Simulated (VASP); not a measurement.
# BN (P6_3/mmc) in VASP: a series of runs

BN is run at these levels: PBEsol; tasks: single point.

Program: VASP 6.6.1. These are calculated values, not measurements. Logs are shortened: lines on timing, memory, paths and dates and some standing lists are left out, and cuts for length are marked.

## Step 1: The cell of the first run

It takes space group P6_3/mmc (No. 194, hexagonal). The conventional cell has a = 2.504 Å, b = 2.504 Å, c = 6.528 Å, α = 90.00°, β = 90.00°, γ = 120.00°. B (site symmetry -6m2) has 3 N at 1.45 Å within 1.9 Å. Within 1.9 Å of N (site symmetry -6m2) lie 3 B at 1.45 Å.

## Step 2: Single point, PBEsol (zz strain of -2 %)

INCAR

```
  ALGO = Normal
  EDIFF = 1E-6
  ENCUT = 600
  GGA = PS
  GGA_COMPAT = F
  ISIF = 2
  ISMEAR = -1
  LASPH = T
  LCHARG = F
  LREAL = F
  LWAVE = F
  NBANDS = 16
  NELM = 120
  PREC = Accurate
  SIGMA = 0.03
```

KPOINTS

```
k-points
0
Gamma
  11 11 4
```

POSCAR

```
BN
1.0
    2.5039917043      0.0000000000      0.0000000000
   -1.2519958522      2.1685204268      0.0000000000
    0.0000000000      0.0000000000      6.5279760000
B N
2 2
Direct
    0.3333333333      0.6666666667      0.2500000000
    0.6666666667      0.3333333333      0.7500000000
    0.3333333333      0.6666666667      0.7500000000
    0.6666666667      0.3333333333      0.2500000000
```

Potentials or basis: VASP PAW PBE potentials, release 64 (B, N).

On the command line:

```sh
$ cat potpaw_PBE.64/B/POTCAR potpaw_PBE.64/N/POTCAR > POTCAR
$ mpirun -np 1 vasp_std > vasp.out
```

OUTCAR:

```text
EDIFF = 1E-6
   ENCUT = 600
   GGA = PS
   ISIF = 2
   ISMEAR = -1
   LASPH = T
   LREAL = F
   NELM = 120
   PREC = Accurate

 ion  position               nearest neighbor table
   1  0.333  0.667  0.250-   4 1.45   4 1.45   4 1.45
   2  0.667  0.333  0.750-   3 1.45   3 1.45   3 1.45
   3  0.333  0.667  0.750-   2 1.45   2 1.45   2 1.45
   4  0.667  0.333  0.250-   1 1.45   1 1.45   1 1.45

  LATTYP: Found a hexagonal cell.
 ALAT       =     2.5039917043
 C/A-ratio  =     2.6070278064

  Lattice vectors:

 A1 = (   2.5039917043,   0.0000000000,   0.0000000000)
 A2 = (  -1.2519958522,   2.1685204268,   0.0000000000)
 A3 = (   0.0000000000,   0.0000000000,   6.5279760000)

Analysis of symmetry for initial positions (statically):
=====================================================================
 Subroutine PRICEL returns:
 Original cell was already a primitive cell.

 Routine SETGRP: Setting up the symmetry group for a
 hexagonal supercell.

 Subroutine GETGRP returns: Found 24 space group operations
 (whereof 12 operations were pure point group operations)
 out of a pool of 24 trial point group operations.

The static configuration has the point symmetry D_3d.
 The point group associated with its full space group is D_6h.

Analysis of symmetry for dynamics (positions and initial velocities):
=====================================================================
 Subroutine PRICEL returns:
 Original cell was already a primitive cell.

 Routine SETGRP: Setting up the symmetry group for a
 hexagonal supercell.

 Subroutine GETGRP returns: Found 24 space group operations
 (whereof 12 operations were pure point group operations)
 out of a pool of 24 trial point group operations.

The dynamic configuration has the point symmetry D_3d.
 The point group associated with its full space group is D_6h.

 Subroutine INISYM returns: Found 24 space group operations
 (whereof 12 operations are pure point group operations),
 and found     1 'primitive' translations

----------------------------------------------------------------------------------------

                                     Primitive cell
[... 91 lines left out ...]
   LSORBIT =      F    spin-orbit coupling
   LASPH  =      T    aspherical Exc in radial PAW
   ENCUT  =  600.0 eV  44.10 Ry    6.64 a.u.   5.00  5.00 13.04*2*pi/ulx,y,z
   NELM   =    120;   NELMIN=  2; NELMDL= -5     # of ELM steps
   EDIFF  = 0.1E-05   stopping-criterion for ELM
   LREAL  =      F    real-space projection
   EDIFFG = 0.1E-04   stopping-criterion for IOM
   NSW    =      0    number of steps for IOM
   IBRION =     -1    ionic relax: 0-MD 1-quasi-New 2-CG
   NFREE  =      0    steps in history (QN), initial steepest desc. (CG)
   ISIF   =      2    stress and relaxation
   ISYM   =      2    0-nonsym 1-usesym 2-fastsym
   POTIM  = 0.5000    time-step for ionic-motion
   TEBEG  =    0.0;   TEEND  =   0.0 temperature during run
   PSTRESS=    0.0 pullay stress
   NELECT =      16.0000    total number of electrons
   NUPDOWN=      -1.0000    fix difference up-down
   EMIN   =  10.00;   EMAX   =-10.00  energy-range for DOS
   EFERMI =   0.00;   METHOD = LEGACY
   ISMEAR =    -1;   SIGMA  =   0.03  broadening in eV -4-tet -1-fermi 0-gaus
   EFERMI_NEDOS =   21; number of points for ismear=-14 and -15
   IALGO  =     38    algorithm
   IMIX   =      4    mixing-type and parameters
     AMIX     =   0.40;   BMIX     =  1.00
     AMIX_MAG =   1.60;   BMIX_MAG =  1.00
  volume/ion in A,a.u.               =       8.86        59.80
  Fermi-wavevector in a.u.,A,eV,Ry     =   1.255808  2.373133 21.457112  1.577053
  Thomas-Fermi vector in A             =   2.389546
   LORBIT       =      0    0 simple, 1 ext, 2 COOP (PROOUT), +10 PAW based schemes
   GGA     = PS    functional components
   LHFCALC =     F    Hartree Fock is set to
   AEXX    =    0.0000 exact exchange contribution
   IVDW    =     0    specifies the selected vdW correction
   LEPSILON=     F    determine dielectric tensor
   LRPA    =     F    only Hartree local field effects (RPA)
 non-spin polarized calculation
  energy-cutoff  :      600.00
  volume of cell :       35.45
 maximum number of plane-waves:      1206
 NGX is ok and might be reduce to    20

 number of electron      15.9999998 magnetization

 Free energy of the ion-electron system (eV)
  ---------------------------------------------------
  ext. energy  EPLUGINS =         0.00000000
  ---------------------------------------------------
  free energy    TOTEN  =       -36.56784214 eV

  energy without entropy =      -36.56784214  energy(sigma->0) =      -36.56784214

 E-fermi :   3.0124     XC(G=0): -10.4178

 val. band max:        2.3585401920   @ k =   0.3636   0.2727   0.0000
 cond. band min:       6.5601108691   @ k =   0.4545   0.0909   0.0000
 fundamental gap:      4.2015706771
 Fermi energy:         3.0123731304

 k-point     1 :       0.0000    0.0000    0.0000
  band No.  band energies     occupation
      1     -15.4533      2.00000
      2     -15.1079      2.00000
      3      -4.0459      2.00000
      4      -1.6798      2.00000
      5       1.0205      2.00000
      6       1.0205      2.00000
[... 433 lines left out ...]
      3      -2.4337      2.00000
      4      -2.3362      2.00000
      5      -2.1704      2.00000
      6      -0.8092      2.00000
[... 8 lines left out ...]
     15      17.2306      0.00000
     16      17.3296      0.00000

 [... further k-points ...]

------------------------ aborting loop because EDIFF is reached ----------------------------------------

  FORCE on cell =-STRESS in cart. coord.  units (eV):
  Direction    XX          YY          ZZ          XY          YZ          ZX
  --------------------------------------------------------------------------------------
  -------------------------------------------------------------------------------------
  Total        0.1342678      0.1342678      0.2429016     -0.0000000      0.0000000      0.0000000
  in kB        6.0688651      6.0688651     10.9790816     -0.0000000      0.0000000      0.0000000
  external PRESSURE =       7.7056039 kB  Pullay stress =       0.0000000 kB

 VOLUME and BASIS-vectors are now :
 -----------------------------------------------------------------------------
  energy-cutoff  :      600.00
  volume of cell :       35.45
      direct lattice vectors                 reciprocal lattice vectors
     2.503991704  0.000000000  0.000000000     0.399362345  0.230571958  0.000000000
    -1.251995852  2.168520427  0.000000000     0.000000000  0.461143915  0.000000000
     0.000000000  0.000000000  6.527976000     0.000000000  0.000000000  0.153186838

 POSITION                                       TOTAL-FORCE (eV/Angst)
 -----------------------------------------------------------------------------------
     -0.00000      1.44568      1.63199         0.000000     -0.000000      0.000000
      1.25200      0.72284      4.89598        -0.000000      0.000000      0.000000
     -0.00000      1.44568      4.89598         0.000000      0.000000      0.000000
      1.25200      0.72284      1.63199         0.000000     -0.000000      0.000000
 -----------------------------------------------------------------------------------
    total drift:                                0.000000     -0.000000      0.000000

  FREE ENERGIE OF THE ION-ELECTRON SYSTEM (eV)
  ---------------------------------------------------
  free  energy   TOTEN  =       -36.5678421394 eV

  energy  without entropy=      -36.5678421394  energy(sigma->0) =      -36.56784214
```

It took 23 s on 1 thread of Intel Xeon Platinum 8375C at 2.90GHz (Ice Lake), shared host; peak memory 0.16 GiB.

Results:

```yaml
Free_energy: -36.5678 eV
Pressure: 0.8 GPa
Band_gap_on_the_k_mesh: 4.20 eV (least direct gap 4.54 eV)
```

Stress tensor (GPa, compression positive):
```
0.61 0.00 0.00
0.00 0.61 0.00
0.00 0.00 1.10
```

Caveat: the cell differs from its parent crystal (zz strain of -2 %); the PAW data sets were made with another functional, which shifts forces and pressure a little; this functional lacks dispersion, which binds layers or chains, so the pressure and a relaxed spacing across them are unreliable.

## Step 3: Single point, PBEsol (zz strain of -1 %)

INCAR

```
PREC = Accurate ; ENCUT = 600
EDIFF = 1E-6 ; ISMEAR = -1
SIGMA = 0.03 ; LREAL = F
LASPH = T ; NELM = 120
ALGO = Normal ; ISIF = 2
LWAVE = F ; LCHARG = T
GGA = PS ; LELF = T
LVHAR = T ; NBANDS = 16
GGA_COMPAT = F
```

KPOINTS

```
Automatic mesh
0
Gamma
  11 11 4
```

POSCAR, as its differences from that of step 2:

```diff
@@ -4,3 +4,3 @@
    -1.2519958522      2.1685204268      0.0000000000
-    0.0000000000      0.0000000000      6.5279760000
+    0.0000000000      0.0000000000      6.5945880000
 B N
```

Potentials or basis: VASP PAW PBE potentials, release 64 (B, N).

On the command line:

```sh
$ cat potpaw_PBE.64/B/POTCAR potpaw_PBE.64/N/POTCAR > POTCAR
$ mpirun -np 1 vasp_std > vasp.out
```

OUTCAR:

```text
PREC = Accurate
   ENCUT = 600
   EDIFF = 1E-6
   ISMEAR = -1
   LREAL = F
   LASPH = T
   NELM = 120
   ISIF = 2
   GGA = PS

 ion  position               nearest neighbor table
   1  0.333  0.667  0.250-   4 1.45   4 1.45   4 1.45
   2  0.667  0.333  0.750-   3 1.45   3 1.45   3 1.45
   3  0.333  0.667  0.750-   2 1.45   2 1.45   2 1.45
   4  0.667  0.333  0.250-   1 1.45   1 1.45   1 1.45

  LATTYP: Found a hexagonal cell.
 ALAT       =     2.5039917043
 C/A-ratio  =     2.6336301309

  Lattice vectors:

 A1 = (   2.5039917043,   0.0000000000,   0.0000000000)
 A2 = (  -1.2519958522,   2.1685204268,   0.0000000000)
 A3 = (   0.0000000000,   0.0000000000,   6.5945880000)

Analysis of symmetry for initial positions (statically):
=====================================================================
 Subroutine PRICEL returns:
 Original cell was already a primitive cell.

 Routine SETGRP: Setting up the symmetry group for a
 hexagonal supercell.

 Subroutine GETGRP returns: Found 24 space group operations
 (whereof 12 operations were pure point group operations)
 out of a pool of 24 trial point group operations.

The static configuration has the point symmetry D_3d.
 The point group associated with its full space group is D_6h.

Analysis of symmetry for dynamics (positions and initial velocities):
=====================================================================
 Subroutine PRICEL returns:
 Original cell was already a primitive cell.

 Routine SETGRP: Setting up the symmetry group for a
 hexagonal supercell.

 Subroutine GETGRP returns: Found 24 space group operations
 (whereof 12 operations were pure point group operations)
 out of a pool of 24 trial point group operations.

The dynamic configuration has the point symmetry D_3d.
 The point group associated with its full space group is D_6h.

 Subroutine INISYM returns: Found 24 space group operations
 (whereof 12 operations are pure point group operations),
 and found     1 'primitive' translations

----------------------------------------------------------------------------------------

                                     Primitive cell

  volume of cell :      35.8083

  direct lattice vectors                    reciprocal lattice vectors
     2.503991704  0.000000000  0.000000000     0.399362345  0.230571958  0.000000000
    -1.251995852  2.168520427  0.000000000     0.000000000  0.461143915  0.000000000
     0.000000000  0.000000000  6.594588000     0.000000000  0.000000000  0.151639496

  length of vectors
     2.503991704  2.503991704  6.594588000     0.461143915  0.461143915  0.151639496

  position of ions in fractional coordinates (direct lattice)
     0.333333333  0.666666667  0.250000000
     0.666666667  0.333333333  0.750000000
     0.333333333  0.666666667  0.750000000
     0.666666667  0.333333333  0.250000000

  ion indices of the primitive-cell ions
   primitive index   ion index
                 1           1
                 2           2
                 3           3
                 4           4

----------------------------------------------------------------------------------------

 KPOINTS: Automatic mesh

Automatic generation of k-mesh.
[... 23 lines left out ...]
  0.000000  0.000000  0.000000      1.000000
  0.090909 -0.000000  0.000000      6.000000
  0.181818  0.000000  0.000000      6.000000
  0.272727  0.000000  0.000000      6.000000
  0.363636  0.000000  0.000000      6.000000
  0.454545  0.000000  0.000000      6.000000
[... 16 lines left out ...]
  0.090909  0.090909  0.250000     12.000000
  0.181818  0.090909  0.250000     24.000000
 [... further k-points ...]
   k-points           NKPTS =     48   k-points in BZ     NKDIM =     48   number of bands    NBANDS=     16
   number of dos      NEDOS =    301   number of ions     NIONS =      4
   total plane-waves  NPLWV =  21600
   dimension x,y,z NGX =    20 NGY =   20 NGZ =   54
   dimension x,y,z NGXF=    40 NGYF=   40 NGZF=  108
   ions per type =               2   2
   NGX,Y,Z   is equivalent  to a cutoff of  13.28, 13.28, 13.61 a.u.
   NGXF,Y,Z  is equivalent  to a cutoff of  26.56, 26.56, 27.23 a.u.
 SYSTEM =  unknown system
   PREC   = accura    normal or accurate (medium, high low for compatibility)
   ISTART =      0    job   : 0-new  1-cont  2-samecut
   ICHARG =      2    charge: 1-file 2-atom 10-const
   ISPIN  =      1    spin polarized calculation?
   LNONCOLLINEAR =      F non collinear calculations
   LSORBIT =      F    spin-orbit coupling
   LASPH  =      T    aspherical Exc in radial PAW
   ENCUT  =  600.0 eV  44.10 Ry    6.64 a.u.   5.00  5.00 13.17*2*pi/ulx,y,z
   NELM   =    120;   NELMIN=  2; NELMDL= -5     # of ELM steps
   EDIFF  = 0.1E-05   stopping-criterion for ELM
   LREAL  =      F    real-space projection
   EDIFFG = 0.1E-04   stopping-criterion for IOM
   NSW    =      0    number of steps for IOM
   IBRION =     -1    ionic relax: 0-MD 1-quasi-New 2-CG
   NFREE  =      0    steps in history (QN), initial steepest desc. (CG)
   ISIF   =      2    stress and relaxation
   ISYM   =      2    0-nonsym 1-usesym 2-fastsym
   POTIM  = 0.5000    time-step for ionic-motion
   TEBEG  =    0.0;   TEEND  =   0.0 temperature during run
   PSTRESS=    0.0 pullay stress
   NELECT =      16.0000    total number of electrons
   NUPDOWN=      -1.0000    fix difference up-down
   EMIN   =  10.00;   EMAX   =-10.00  energy-range for DOS
   EFERMI =   0.00;   METHOD = LEGACY
   ISMEAR =    -1;   SIGMA  =   0.03  broadening in eV -4-tet -1-fermi 0-gaus
   EFERMI_NEDOS =   21; number of points for ismear=-14 and -15
   IALGO  =     38    algorithm
   IMIX   =      4    mixing-type and parameters
     AMIX     =   0.40;   BMIX     =  1.00
     AMIX_MAG =   1.60;   BMIX_MAG =  1.00
  volume/ion in A,a.u.               =       8.95        60.41
  Fermi-wavevector in a.u.,A,eV,Ry     =   1.251565  2.365115 21.312375  1.566415
  Thomas-Fermi vector in A             =   2.385507
   LORBIT       =      0    0 simple, 1 ext, 2 COOP (PROOUT), +10 PAW based schemes
   GGA     = PS    functional components
   LHFCALC =     F    Hartree Fock is set to
   AEXX    =    0.0000 exact exchange contribution
   IVDW    =     0    specifies the selected vdW correction
   LEPSILON=     F    determine dielectric tensor
   LRPA    =     F    only Hartree local field effects (RPA)
 non-spin polarized calculation
  energy-cutoff  :      600.00
  volume of cell :       35.81
 maximum number of plane-waves:      1216
 NGX is ok and might be reduce to    20

 number of electron      15.9999998 magnetization

 Free energy of the ion-electron system (eV)
  ---------------------------------------------------
  ext. energy  EPLUGINS =         0.00000000
  ---------------------------------------------------
  free energy    TOTEN  =       -36.57063492 eV

  energy without entropy =      -36.57063492  energy(sigma->0) =      -36.57063492

 E-fermi :   2.9333     XC(G=0): -10.3498

 val. band max:        2.2749125624   @ k =   0.3636   0.2727   0.0000
 cond. band min:       6.4903917717   @ k =   0.4545   0.0909   0.0000
 fundamental gap:      4.2154792093
 Fermi energy:         2.9333388437

 k-point     1 :       0.0000    0.0000    0.0000
  band No.  band energies     occupation
      1     -15.5238      2.00000
      2     -15.2038      2.00000
      3      -4.0807      2.00000
      4      -1.8266      2.00000
      5       0.9384      2.00000
      6       0.9384      2.00000
[... 433 lines left out ...]
      3      -2.5018      2.00000
      4      -2.4210      2.00000
      5      -2.2330      2.00000
      6      -0.8987      2.00000
[... 8 lines left out ...]
     15      17.1259      0.00000
     16      17.1739      0.00000

 [... further k-points ...]

------------------------ aborting loop because EDIFF is reached ----------------------------------------

  FORCE on cell =-STRESS in cart. coord.  units (eV):
  Direction    XX          YY          ZZ          XY          YZ          ZX
  --------------------------------------------------------------------------------------
  -------------------------------------------------------------------------------------
  Total        0.1288986      0.1288986      0.1846580     -0.0000000     -0.0000000     -0.0000000
  in kB        5.7673271      5.7673271      8.2621799     -0.0000000     -0.0000000     -0.0000000
  external PRESSURE =       6.5989447 kB  Pullay stress =       0.0000000 kB

 VOLUME and BASIS-vectors are now :
 -----------------------------------------------------------------------------
  energy-cutoff  :      600.00
  volume of cell :       35.81
      direct lattice vectors                 reciprocal lattice vectors
     2.503991704  0.000000000  0.000000000     0.399362345  0.230571958  0.000000000
    -1.251995852  2.168520427  0.000000000     0.000000000  0.461143915  0.000000000
     0.000000000  0.000000000  6.594588000     0.000000000  0.000000000  0.151639496

 POSITION                                       TOTAL-FORCE (eV/Angst)
 -----------------------------------------------------------------------------------
     -0.00000      1.44568      1.64865         0.000000      0.000000      0.000000
      1.25200      0.72284      4.94594        -0.000000     -0.000000      0.000000
     -0.00000      1.44568      4.94594         0.000000     -0.000000      0.000000
      1.25200      0.72284      1.64865         0.000000      0.000000      0.000000
 -----------------------------------------------------------------------------------
    total drift:                               -0.000000      0.000000     -0.000000

  FREE ENERGIE OF THE ION-ELECTRON SYSTEM (eV)
  ---------------------------------------------------
  free  energy   TOTEN  =       -36.5706349220 eV

  energy  without entropy=      -36.5706349220  energy(sigma->0) =      -36.57063492
```

It took 23 s on 1 thread of Intel Xeon Platinum 8375C at 2.90GHz (Ice Lake), shared host; peak memory 0.16 GiB.

Results:

| Item | Value |
| --- | --- |
| Free energy | -36.5706 eV |
| Pressure | 0.7 GPa |
| Band gap on the k mesh | 4.22 eV (least direct gap 4.57 eV) |

Caveat: the cell differs from its parent crystal (zz strain of -1 %); the PAW data sets were made with another functional, which shifts forces and pressure a little; this functional lacks dispersion, which binds layers or chains, so the pressure and a relaxed spacing across them are unreliable. A k mesh can miss the band edges.

(Part 1 of 2 ends here.)
